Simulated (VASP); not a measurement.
# BaCu3 in VASP: further runs

The runs below take BaCu3 through single point, with PBE.

Everything below comes from runs of VASP 6.6.1. Logs are shortened: lines on timing, memory, paths and dates and some standing lists are left out, and cuts for length are marked.

**1. The cell of the first run**

It takes space group Cmmm (No. 65, orthorhombic). The conventional cell has a = 6.230 Å, b = 6.356 Å, c = 4.450 Å, α = 90.00°, β = 90.00°, γ = 90.00°. Ba (site symmetry mmm) has 12 Cu at 3.12 to 3.18 Å within 4.1 Å. Cu (site symmetry 2/m) has 8 Cu at 3.12 to 3.18 Å and 4 Ba at 3.15 Å within 4.1 Å. Within 4.1 Å of Cu (site symmetry mmm) lie 4 Ba at 3.12 to 3.18 Å and 8 Cu at 3.15 Å.

**2. Single point, PBE**

File INCAR:

```
SYSTEM = BaCu3
ALGO = Fast ; EDIFF = 1E-6
ENCUT = 520 ; GGA = PE
ISIF = 2 ; ISMEAR = 0
LASPH = .True. ; LCHARG = .False.
LREAL = .False. ; LWAVE = .False.
NBANDS = 30 ; NELM = 100
PREC = Accurate ; SIGMA = 0.05
```

File KPOINTS:

```
k-points
0
Gamma
  8 8 8
  0 0 0
```

File POSCAR:

```
BaCu3
1.0
    4.4499736190      0.0000000000     -0.0444997362
    0.0000000000      4.4499736190      0.0000000000
   -0.0444997362      0.0000000000      4.4499736190
Ba Cu
1 3
Direct
    0.0000000000      0.0000000000      0.0000000000
    0.0000000000      0.5000000000      0.5000000000
    0.5000000000      0.5000000000      0.0000000000
    0.5000000000      0.0000000000      0.5000000000
```

Potentials or basis: VASP PAW PBE potentials, release 64 (Ba_sv, Cu).

Command:

```console
$ cat potpaw_PBE.64/Ba_sv/POTCAR potpaw_PBE.64/Cu/POTCAR > POTCAR
$ mpirun -np 1 vasp_std > vasp.out
```

OUTCAR:

```text
SYSTEM = BaCu3
   EDIFF = 1E-6
   ENCUT = 520
   GGA = PE
   ISIF = 2
   ISMEAR = 0
   LASPH = .True.
   LREAL = .False.
   NELM = 100
   PREC = Accurate

 ion  position               nearest neighbor table
   1  0.000  0.000  0.000-   4 3.12   4 3.12   2 3.15   2 3.15   2 3.15   2 3.15   3 3.15   3 3.15
                             3 3.15   3 3.15   4 3.18   4 3.18
   2  0.000  0.500  0.500-   1 3.15   1 3.15   1 3.15   1 3.15
   3  0.500  0.500  0.000-   1 3.15   1 3.15   1 3.15   1 3.15
   4  0.500  0.000  0.500-   1 3.12   1 3.12   1 3.18   1 3.18

  LATTYP: Found a base centered orthorhombic cell.
 ALAT       =     6.2302809137
 B/A-ratio  =     1.0202020202
 C/A-ratio  =     0.7142492739

  Lattice vectors:

 A1 = (  -0.0444997362,   0.0000000000,   4.4499736190)
 A2 = (   4.4499736190,   0.0000000000,  -0.0444997362)
 A3 = (   0.0000000000,   4.4499736190,   0.0000000000)

Analysis of symmetry for initial positions (statically):
=====================================================================
 Subroutine PRICEL returns:
 Original cell was already a primitive cell.

 Routine SETGRP: Setting up the symmetry group for a
 base centered orthorhombic supercell.

 Subroutine GETGRP returns: Found  8 space group operations
 (whereof  8 operations were pure point group operations)
 out of a pool of  8 trial point group operations.

The static configuration has the point symmetry D_2h.

Analysis of symmetry for dynamics (positions and initial velocities):
=====================================================================
 Subroutine PRICEL returns:
 Original cell was already a primitive cell.

 Routine SETGRP: Setting up the symmetry group for a
 base centered orthorhombic supercell.

 Subroutine GETGRP returns: Found  8 space group operations
 (whereof  8 operations were pure point group operations)
 out of a pool of  8 trial point group operations.

The dynamic configuration has the point symmetry D_2h.

 Subroutine INISYM returns: Found  8 space group operations
 (whereof  8 operations are pure point group operations),
 and found     1 'primitive' translations

----------------------------------------------------------------------------------------

                                     Primitive cell

  volume of cell :      88.1107

  direct lattice vectors                    reciprocal lattice vectors
     4.449973619  0.000000000 -0.044499736     0.224742908  0.000000000  0.002247429
     0.000000000  4.449973619  0.000000000     0.000000000  0.224720433  0.000000000
    -0.044499736  0.000000000  4.449973619     0.002247429  0.000000000  0.224742908

  length of vectors
     4.450196112  4.449973619  4.450196112     0.224754144  0.224720433  0.224754144

  position of ions in fractional coordinates (direct lattice)
     0.000000000  0.000000000  0.000000000
     1.000000000  0.500000000  0.500000000
     0.500000000  0.500000000  1.000000000
     0.500000000  0.000000000  0.500000000

  ion indices of the primitive-cell ions
   primitive index   ion index
                 1           1
                 2           2
                 3           3
                 4           4

----------------------------------------------------------------------------------------

 KPOINTS: k-points

Automatic generation of k-mesh.
 Grid dimensions read from file:
 generate k-points for:    8    8    8

 Generating k-lattice:

  Cartesian coordinates                     Fractional coordinates (reciprocal lattice)
     0.028092863  0.000000000  0.000280929     0.125000000  0.000000000 -0.000000000
     0.000000000  0.028090054  0.000000000     0.000000000  0.125000000  0.000000000
     0.000280929  0.000000000  0.028092863    -0.000000000  0.000000000  0.125000000

  Length of vectors
     0.028094268  0.028090054  0.028094268

  Shift w.r.t. Gamma in fractional coordinates (k-lattice)
     0.000000000  0.000000000  0.000000000

 Subroutine IBZKPT returns following result:
 ===========================================

 Found    105 irreducible k-points:

 Following reciprocal coordinates:
            Coordinates               Weight
  0.000000  0.000000  0.000000      1.000000
  0.125000  0.000000  0.000000      4.000000
  0.250000  0.000000  0.000000      4.000000
  0.375000  0.000000  0.000000      4.000000
  0.500000  0.000000  0.000000      2.000000
  0.000000  0.125000  0.000000      2.000000
[... 16 lines left out ...]
  0.250000  0.500000  0.000000      4.000000
  0.375000  0.500000  0.000000      4.000000
 [... further k-points ...]
   k-points           NKPTS =    105   k-points in BZ     NKDIM =    105   number of bands    NBANDS=     30
   number of dos      NEDOS =    301   number of ions     NIONS =      4
   total plane-waves  NPLWV =  46656
   dimension x,y,z NGX =    36 NGY =   36 NGZ =   36
   dimension x,y,z NGXF=    72 NGYF=   72 NGZF=   72
   ions per type =               1   3
   NGX,Y,Z   is equivalent  to a cutoff of  13.45, 13.45, 13.45 a.u.
   NGXF,Y,Z  is equivalent  to a cutoff of  26.90, 26.90, 26.90 a.u.
 SYSTEM =  BaCu3
   PREC   = accura    normal or accurate (medium, high low for compatibility)
   ISTART =      0    job   : 0-new  1-cont  2-samecut
   ICHARG =      2    charge: 1-file 2-atom 10-const
   ISPIN  =      1    spin polarized calculation?
   LNONCOLLINEAR =      F non collinear calculations
   LSORBIT =      F    spin-orbit coupling
   LASPH  =      T    aspherical Exc in radial PAW
   ENCUT  =  520.0 eV  38.22 Ry    6.18 a.u.   8.27  8.27  8.27*2*pi/ulx,y,z
   NELM   =    100;   NELMIN=  2; NELMDL= -5     # of ELM steps
   EDIFF  = 0.1E-05   stopping-criterion for ELM
   LREAL  =      F    real-space projection
   EDIFFG = 0.1E-04   stopping-criterion for IOM
   NSW    =      0    number of steps for IOM
   IBRION =     -1    ionic relax: 0-MD 1-quasi-New 2-CG
   NFREE  =      0    steps in history (QN), initial steepest desc. (CG)
   ISIF   =      2    stress and relaxation
   ISYM   =      2    0-nonsym 1-usesym 2-fastsym
   POTIM  = 0.5000    time-step for ionic-motion
   TEBEG  =    0.0;   TEEND  =   0.0 temperature during run
   PSTRESS=    0.0 pullay stress
   NELECT =      43.0000    total number of electrons
   NUPDOWN=      -1.0000    fix difference up-down
   EMIN   =  10.00;   EMAX   =-10.00  energy-range for DOS
   EFERMI =   0.00;   METHOD = LEGACY
   ISMEAR =     0;   SIGMA  =   0.05  broadening in eV -4-tet -1-fermi 0-gaus
   EFERMI_NEDOS =   21; number of points for ismear=-14 and -15
   IALGO  =     68    algorithm
   IMIX   =      4    mixing-type and parameters
     AMIX     =   0.40;   BMIX     =  1.00
     AMIX_MAG =   1.60;   BMIX_MAG =  1.00
  volume/ion in A,a.u.               =      22.03       148.65
  Fermi-wavevector in a.u.,A,eV,Ry     =   1.288906  2.435680 22.603080  1.661280
  Thomas-Fermi vector in A             =   2.420832
   LORBIT       =      0    0 simple, 1 ext, 2 COOP (PROOUT), +10 PAW based schemes
   GGA     = PE    functional components
   LHFCALC =     F    Hartree Fock is set to
   AEXX    =    0.0000 exact exchange contribution
   IVDW    =     0    specifies the selected vdW correction
   LEPSILON=     F    determine dielectric tensor
   LRPA    =     F    only Hartree local field effects (RPA)
 non-spin polarized calculation
 RMM-DIIS sequential band-by-band and
 Gauss-broadening in eV      SIGMA  =   0.05
  energy-cutoff  :      520.00
  volume of cell :       88.11
 maximum number of plane-waves:      2395
 NGX is ok and might be reduce to    36
   NGX = 17   NGY = 17   NGZ = 17

 number of electron      43.0000060 magnetization

 Free energy of the ion-electron system (eV)
  ---------------------------------------------------
  ext. energy  EPLUGINS =         0.00000000
  ---------------------------------------------------
  free energy    TOTEN  =       -10.98143952 eV

  energy without entropy =      -10.97796807  energy(sigma->0) =      -10.97970380

 E-fermi :   3.6962     XC(G=0): -10.1056

 val. band max:        3.6884899761   @ k =  -0.2500   0.2500   0.2500
 cond. band min:       3.6993700257   @ k =   0.2500   0.3750   0.0000
 fundamental gap:      0.0108800496
 Fermi energy:         3.6962480871

 k-point     1 :       0.0000    0.0000    0.0000
  band No.  band energies     occupation
      1     -23.5898      2.00000
      2      -8.8764      2.00000
      3      -8.8602      2.00000
      4      -8.8456      2.00000
      5      -1.7831      2.00000
      6       0.3906      2.00000
[... 22 lines left out ...]
     29      10.4932      0.00000
     30      10.6874      0.00000

 k-point     2 :       0.1250    0.0000    0.0000
  band No.  band energies     occupation
      1     -23.5868      2.00000
      2      -8.9358      2.00000
      3      -8.8575      2.00000
      4      -8.8553      2.00000
      5      -1.6039      2.00000
      6       0.4524      2.00000
[... 22 lines left out ...]
     29       9.3649      0.00000
     30      11.3132      0.00000

 k-point     3 :       0.2500    0.0000    0.0000
  band No.  band energies     occupation
      1     -23.5793      2.00000
      2      -9.0984      2.00000
      3      -8.8510      2.00000
      4      -8.8510      2.00000
      5      -1.1156      2.00000
      6       0.6181      2.00000
[... 22 lines left out ...]
     29       8.8573      0.00000
     30      11.5175      0.00000

 k-point     4 :       0.3750    0.0000    0.0000
  band No.  band energies     occupation
      1     -23.5719      2.00000
      2      -9.2521      2.00000
      3      -8.8449      2.00000
      4      -8.8445      2.00000
      5      -0.4215      2.00000
      6       0.7253      2.00000
[... 22 lines left out ...]
     29       9.0775      0.00000
     30      11.2146      0.00000

 k-point     5 :       0.5000    0.0000    0.0000
  band No.  band energies     occupation
      1     -23.5688      2.00000
      2      -9.3131      2.00000
      3      -8.8424      2.00000
      4      -8.8417      2.00000
      5       0.3141      2.00000
      6       0.3502      2.00000
[... 22 lines left out ...]
     29       9.3064      0.00000
     30      10.2357      0.00000
[... 526 lines left out ...]
     29       9.3987      0.00000
     30      10.2271      0.00000

 k-point    22 :       0.1250    0.5000    0.0000
  band No.  band energies     occupation
      1     -23.5661      2.00000
      2      -9.2984      2.00000
      3      -8.9046      2.00000
      4      -8.8361      2.00000
      5       0.3796      2.00000
      6       0.4790      2.00000
[... 22 lines left out ...]
     29      10.0010      0.00000
     30      10.6640      0.00000

 k-point    23 :       0.2500    0.5000    0.0000
  band No.  band energies     occupation
      1     -23.5595      2.00000
      2      -9.2655      2.00000
      3      -9.0384      2.00000
      4      -8.8317      2.00000
      5       0.4463      2.00000
      6       0.8434      2.00000
[... 22 lines left out ...]
     29       9.5784      0.00000
     30      10.5562      0.00000

 k-point    24 :       0.3750    0.5000    0.0000
  band No.  band energies     occupation
      1     -23.5529      2.00000
      2      -9.2319      2.00000
      3      -9.1674      2.00000
      4      -8.8254      2.00000
      5       0.4803      2.00000
      6       1.0452      2.00000
[... 22 lines left out ...]
     29       9.6751      0.00000
     30       9.9304      0.00000

 [... further k-points ...]

------------------------ aborting loop because EDIFF is reached ----------------------------------------

  FORCE on cell =-STRESS in cart. coord.  units (eV):
  Direction    XX          YY          ZZ          XY          YZ          ZX
  --------------------------------------------------------------------------------------
  -------------------------------------------------------------------------------------
  Total        0.4229750      0.4685094      0.4229750      0.0000000      0.0000000     -0.1419426
  in kB        7.6912405      8.5192231      7.6912405      0.0000000      0.0000000     -2.5810387
  external PRESSURE =       7.9672347 kB  Pullay stress =       0.0000000 kB

 VOLUME and BASIS-vectors are now :
 -----------------------------------------------------------------------------
  energy-cutoff  :      520.00
  volume of cell :       88.11
      direct lattice vectors                 reciprocal lattice vectors
     4.449973619  0.000000000 -0.044499736     0.224742908  0.000000000  0.002247429
     0.000000000  4.449973619  0.000000000     0.000000000  0.224720433  0.000000000
    -0.044499736  0.000000000  4.449973619     0.002247429  0.000000000  0.224742908

 POSITION                                       TOTAL-FORCE (eV/Angst)
 -----------------------------------------------------------------------------------
      0.00000      0.00000      0.00000         0.000000      0.000000      0.000000
     -0.02225      2.22499      2.22499        -0.000000      0.000000      0.000000
      2.22499      2.22499     -0.02225        -0.000000      0.000000      0.000000
      2.20274      0.00000      2.20274         0.000000      0.000000      0.000000
 -----------------------------------------------------------------------------------
    total drift:                                0.000000      0.000000      0.000000

  FREE ENERGIE OF THE ION-ELECTRON SYSTEM (eV)
  ---------------------------------------------------
  free  energy   TOTEN  =       -10.9814395229 eV

  energy  without entropy=      -10.9779680701  energy(sigma->0) =      -10.97970380
```

It took 4.1 min on 1 thread of Intel Xeon 6975P-C (Granite Rapids), shared host; peak memory 0.37 GiB.

Results:

```
Free energy            : -10.9814 eV
Pressure               : 0.8 GPa
Band gap on the k mesh : zero (an odd number of electrons rules out a gap without spin polarisation)
```

Caveat: spin-orbit coupling is left out, which moves the levels of the heavy elements.

**3. Single point, PBE (atom 3 (Cu) moved 0.05 Å along x)**

File INCAR:

```
SYSTEM = BaCu3
PREC = Accurate
ENCUT = 520
EDIFF = 1E-6
ISMEAR = 0
SIGMA = 0.05
LREAL = .False.
LASPH = .True.
NELM = 80
ALGO = Fast
ISIF = 2
LWAVE = .False.
LCHARG = .False.
GGA = PE
NBANDS = 30
```

File KPOINTS:

```
Automatic mesh
0
Gamma
  8 8 8
  0 0 0
```

File POSCAR:

```
BaCu3
1.0
    4.4499736190      0.0000000000      0.0000000000
    0.0000000000      4.4499736190      0.0000000000
    0.0000000000      0.0000000000      4.4499736190
Ba Cu
1 3
Direct
    0.0000000000      0.0000000000      0.0000000000
    0.0000000000      0.5000000000      0.5000000000
    0.5112360217      0.5000000000      0.0000000000
    0.5000000000      0.0000000000      0.5000000000
```

Potentials or basis: VASP PAW PBE potentials, release 64 (Ba_sv, Cu).

Command:

```console
$ cat potpaw_PBE.64/Ba_sv/POTCAR potpaw_PBE.64/Cu/POTCAR > POTCAR
$ mpirun -np 1 vasp_std > vasp.out
```

Run time: 4.4 min. Hardware: 1 thread of Intel Xeon 6975P-C (Granite Rapids), shared host; peak memory 0.41 GiB.

The run converged. Its results:

```yaml
Free_energy: -10.9774 eV
Pressure: 0.7 GPa
Largest_force: 0.138 eV/Å
Band_gap_on_the_k_mesh: zero (an odd number of electrons rules out a gap without spin polarisation)
```

Forces on the atoms (eV/Å):
```
Ba   0.138  0.000  0.000
Cu  -0.037  0.000  0.000
Cu  -0.105  0.000  0.000
Cu   0.004  0.000  0.000
```

Levels at points of the mesh, in eV from the Fermi level:
```
           k point  band 17  band 18  band 19  band 20  band 21  band 22  band 23  band 24  band 25  band 26
(0.00, 0.00, 0.00)    -1.90    -1.69    -1.69    -1.69     0.79     0.80     2.50     2.50     2.50     5.14
(0.50, 0.00, 0.00)    -2.11    -1.97    -1.94    -1.87    -1.69     1.25     1.28     1.28     2.89     5.18
(0.00, 0.50, 0.00)    -2.11    -1.97    -1.95    -1.88    -1.69     1.25     1.28     1.28     2.89     5.18
(0.00, 0.00, 0.50)    -2.11    -1.97    -1.95    -1.87    -1.69     1.25     1.28     1.28     2.89     5.15
(0.50, 0.50, 0.00)    -2.18    -2.02    -2.02    -1.97    -0.73    -0.27    -0.27     2.20     2.20     5.09
(0.00, 0.50, 0.50)    -2.18    -2.02    -2.02    -1.97    -0.73    -0.27    -0.27     2.20     2.21     5.08
(0.50, 0.00, 0.50)    -2.18    -2.02    -2.02    -1.97    -0.73    -0.27    -0.26     2.20     2.20     5.09
(0.50, 0.50, 0.50)    -1.80    -1.80    -1.80    -0.40    -0.39    -0.39    -0.22     2.16     2.16     2.16
```

Caveat: the cell differs from its parent crystal (atom 3 (Cu) moved 0.05 Å along x); spin-orbit coupling is left out, which moves the levels of the heavy elements.
